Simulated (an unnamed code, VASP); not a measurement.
# Two plane-wave programs on Ni3O4

```
Ni O
1.0
     2.92423   -3.92382    0.00000
     2.92423    3.92382    0.00000
     0.00000    0.00000    2.84726
Ni O
3 4
Cartesian
  1.4621 -1.9613 1.4236
  1.4621 1.9613 1.4236
  0.0080 0.0000 0.0000
  4.5929 0.0000 1.4236
  1.2255 0.0000 1.4236
  2.9245 2.0626 0.0000
  2.9245 -2.0626 0.0000
```

Change from the starting cell: mode 20 (577.5 1/cm) frozen in, largest displacement +0.015 Å.

Alike in both runs: task single point; functional PBEsol; k mesh 8 × 8 × 14; occupations gaussian, width 0.15 eV; no spin polarisation.

|  | VASP | unnamed code |
| --- | --- | --- |
| version | VASP 6.6.1 | unnamed code |
| potentials or method | VASP PAW PBE potentials, release 64 (Ni, O) | scalar-relativistic, plane waves, PAW |
| plane-wave cutoff (eV) | 520 | 420 |
| valence electrons in the cell | 54 | 78 |

The unnamed code gave:

- gap on the k mesh at the Fermi level (eV): none
- pressure (GPa): 0.0
- traceless stress, the component that is largest in VASP (GPa): 0.02
- rms of the force components (eV/Å): 0.156

Task: Estimate VASP's values.

Result: gap on the k mesh at the Fermi level (eV): none; pressure (GPa): 0.3; traceless stress, the component that is largest in VASP (GPa): -0.13; rms of the force components (eV/Å): 0.159.

VASP's potentials were made for PBE, not for PBEsol. Atom by atom the forces differ by 0.020 eV/Å (rms over components). A gap of «none» marks a metal or a gap that the smearing closes. With one functional, cell and mesh, what is left measures potentials, basis and numerics. VASP's potentials hold 54 valence electrons a cell and the unnamed code's 78, so a difference there can come from the potentials and not from the codes.

Cost of the runs:

- unnamed code: 11 s of wall time on 2 threads of an AMD EPYC 9R45 (Zen 5), started by `dft run input.yaml --threads 2 --pin off --max-ram 5120MiB --backend cpu --events-out ev --progress --plain --runs-dir out`.

Each time is that of a single run on a shared host, so it is rough. A run may also have computed things that aren't shown. The unnamed code was a development build.
